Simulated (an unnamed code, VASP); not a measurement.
**Two plane-wave programs on Sc2Ga4S**

```
Sc Ga S
1.0
     3.99545    0.00000    0.00000
     0.00000    3.99545    0.00000
     0.00000    0.00000    8.37490
Sc Ga S
2 4 1
Cartesian
  1.9977 0.0000 5.9762
  0.0000 1.9977 2.3987
  1.9977 0.0000 1.8751
  0.0000 1.9977 6.4998
  1.9977 1.9977 0.0000
  0.0000 0.0000 0.0000
  1.9977 1.9977 4.1875
```

Change from the starting cell: species swapped into the Sm2CdSb4 type (P-4m2, No. 115).

Alike in both runs: functional PBE; k mesh 4 × 4 × 2; occupations gaussian, width 0.2 eV; no spin polarisation.

The unnamed code relaxed the structure, and its values are those at the end. VASP's run is a single point on that final structure, the one shown.

|  | VASP | unnamed code |
| --- | --- | --- |
| version | VASP 6.6.1 | unnamed code |
| potentials or method | VASP PAW PBE potentials, release 64 (Sc_sv, Ga_d, S) | scalar-relativistic, plane waves, PAW |
| plane-wave cutoff (eV) | 520 | 420 |
| valence electrons in the cell | 80 | 80 |

The unnamed code gave:

| Quantity | Value |
| --- | --- |
| gap on the k mesh at the Fermi level (eV) | none |
| pressure (GPa) | 0.0 |
| rms of the force components (eV/Å) | 0.007 |

Q: Which values does VASP return?

A: gap on the k mesh at the Fermi level (eV): none; pressure (GPa): 0.1; rms of the force components (eV/Å): 0.005.

A gap of «none» marks a metal or a gap that the smearing closes.

The k mesh is coarse, so the values compare programs but aren't converged.

Cost of the runs:

- unnamed code: 73 s of wall time on 1 thread of an Intel Xeon Platinum 8488C (Sapphire Rapids), started by `dft run input.yaml --threads 1 --pin off --max-ram 2560MiB --backend cpu --events-out ev --progress --plain --runs-dir out`.

Each time is that of a single run on a host shared with other jobs, which can slow it. The unnamed code's time covers its whole relaxation, of 9 steps. The unnamed code was a development build.
